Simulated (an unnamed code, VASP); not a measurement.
# Lu in VASP and in the unnamed code

```xyz
2
Lattice="0.0000 3.7538 3.7538 3.7538 0.0000 3.7538 3.7538 3.7538 0.0000" Properties=species:S:1:pos:R:3 pbc="T T T"
Lu    0.0000    0.0000    0.0000
Lu    1.8769    1.8769    1.8769
```

Change from the starting cell: volume scaled by 1.05.

Alike in both runs: task single point; functional PBE; k mesh 11 × 11 × 11; occupations fermi-dirac, width 0.03 eV; no spin polarisation.

|  | VASP | unnamed code |
| --- | --- | --- |
| version | VASP 6.6.1 | unnamed code |
| potentials or method | VASP PAW PBE potentials, release 64 (Lu), cutoff 520 eV | all-electron LAPW, scalar-relativistic |

```csv
,VASP,unnamed code,unnamed code less VASP
pressure (GPa),-0.5,-0.5,-0.02
```

The unnamed code ran all-electron here, and VASP with PAW potentials.

Neither program's run includes spin-orbit coupling.

Cost of the runs:

- unnamed code: 49 s of wall time on 1 thread (processor not recorded), started by `dft run input.yaml --threads 1 --pin off --max-ram 2048MiB --backend cpu --events-out ev --progress --plain --runs-dir out`.

Each run was timed once on a shared host, so it is rough. A time includes anything else that the run computed. The unnamed code was a development build. These times show the scale of the cost.
